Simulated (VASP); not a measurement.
Wanted: the native input for a VASP 6.6.1 run.

- Task: single point
- Functional: HSE06
- Potentials or basis: VASP PAW PBE potentials, release 64 (Na_pv, F)
- Cutoff: 520 eV
- k mesh: 6 × 6 × 4
- Occupations: gaussian, width 0.01 eV
- Spin: no spin polarisation
- Dipole correction: no
- Grid for exact exchange (PRECFOCK): Normal
- Further INCAR settings: ALGO = Normal; EDIFF = 1e-06; NBANDS = 22
- Share of exact exchange: 0.25
- Screening parameter: 0.2079 1/Å

NaF:

```
Na F
1.0
     3.88161    0.00000    0.00000
    -1.94080    3.36157    0.00000
     0.00000    0.00000    4.54542
Na F
2 2
Direct
  0.33333 0.66667 0.25000
  0.66667 0.33333 0.75000
  0.66667 0.33333 0.25000
  0.33333 0.66667 0.75000
```

This cell differs from its parent crystal: epitaxial xy strain +0.3%.

One way to write it, as run:

POSCAR

```
NaF
1.0
    3.8816050879      0.0000000000      0.0000000000
   -1.9408025440      3.3615686136      0.0000000000
    0.0000000000      0.0000000000      4.5454176058
Na F
2 2
Direct
    0.3333333333      0.6666666667      0.2500000000
    0.6666666667      0.3333333333      0.7500000000
    0.6666666667      0.3333333333      0.2500000000
    0.3333333333      0.6666666667      0.7500000000
```

INCAR.step1

```
SYSTEM = NaF
PREC = Accurate
ENCUT = 520
EDIFF = 1E-5
ISMEAR = 0
SIGMA = 0.01
LREAL = .False.
LASPH = .True.
NELM = 100
ALGO = Normal
ISIF = 2
LWAVE = .True.
LCHARG = .False.
NBANDS = 22
GGA = PE
```

INCAR.step2

```
SYSTEM = NaF
PREC = Accurate
ENCUT = 520
EDIFF = 1E-6
ISMEAR = 0
SIGMA = 0.01
LREAL = .False.
LASPH = .True.
NELM = 100
ALGO = Normal
ISIF = 2
LWAVE = .False.
LCHARG = .False.
GGA = PE
LHFCALC = .True.
HFSCREEN = 0.2079
PRECFOCK = Normal
NBANDS = 22
ISTART = 1
```

KPOINTS

```
regular mesh
0
Gamma
  6 6 4
  0 0 0
```

Potentials or basis: VASP PAW PBE potentials, release 64 (Na_pv, F).

The run is started by

```sh
$ cat potpaw_PBE.64/Na_pv/POTCAR potpaw_PBE.64/F/POTCAR > POTCAR
$ cp INCAR.step1 INCAR
$ mpirun -np 1 vasp_std > vasp.out
$ cp INCAR.step2 INCAR
$ mpirun -np 1 vasp_std > vasp.out
```

It gave:

The pressure is 0.9 GPa. The band gap on the k mesh is 7.70 eV.

Caveat: the cell differs from its parent crystal (epitaxial xy strain +0.3%); the PAW data sets were made with another functional, which shifts forces and pressure a little.

Run time: 51 min on 1 thread of Intel(R) Xeon(R) 6975P-C (Granite Rapids) (shared host), peak memory 0.3 GiB.
